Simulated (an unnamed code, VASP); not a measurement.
ZnH3 in VASP and in the unnamed code

```
Zn H
1.0
     3.15988    0.00000    0.00000
     0.00000    3.15988    0.00000
     0.00000    0.00000    3.15988
Zn H
1 3
Direct
  0.00000 0.00000 0.00000
  0.00000 0.50000 0.50000
  0.50000 0.00000 0.50000
  0.50000 0.50000 0.00000
```

Alike in both runs: task relaxation of cell and atoms; functional PBE; k mesh 6 × 6 × 6; occupations gaussian, width 0.1 eV; no spin polarisation.

```csv
,VASP,unnamed code
version,VASP 6.6.1,unnamed code
potentials or method,"VASP PAW PBE potentials, release 64 (Zn, H), cutoff 600 eV","scalar-relativistic, plane waves, PAW"
valence electrons in the cell,15,15
```

The unnamed code gave:

```
gap on the k mesh at the Fermi level, each at its own relaxed structure (eV) : none
relaxed volume (Å³/atom)                                                     : 6.35
relaxed cell length with the largest relative difference (Å)                 : 2.939
```

Task: Which values does VASP return?

Result: gap on the k mesh at the Fermi level, each at its own relaxed structure (eV): none; relaxed volume (Å³/atom): 6.33; relaxed cell length with the largest relative difference (Å): 2.936.

A gap of «none» marks a metal or a gap that the smearing closes.

Noted on VASP's run: the volume moved by over 15 %.

Run times:

- unnamed code: 2 s of wall time on 1 thread of an Intel Xeon 6975P-C (Granite Rapids), started by `dft run input.yaml --threads 1 --pin off --max-ram 2560MiB --backend cpu --events-out ev --progress --plain --runs-dir out`.

Each run was timed once on a shared host, so it is rough. The unnamed code's time covers its whole relaxation, of 5 steps. The unnamed code was a development build. These times show the scale of the cost.
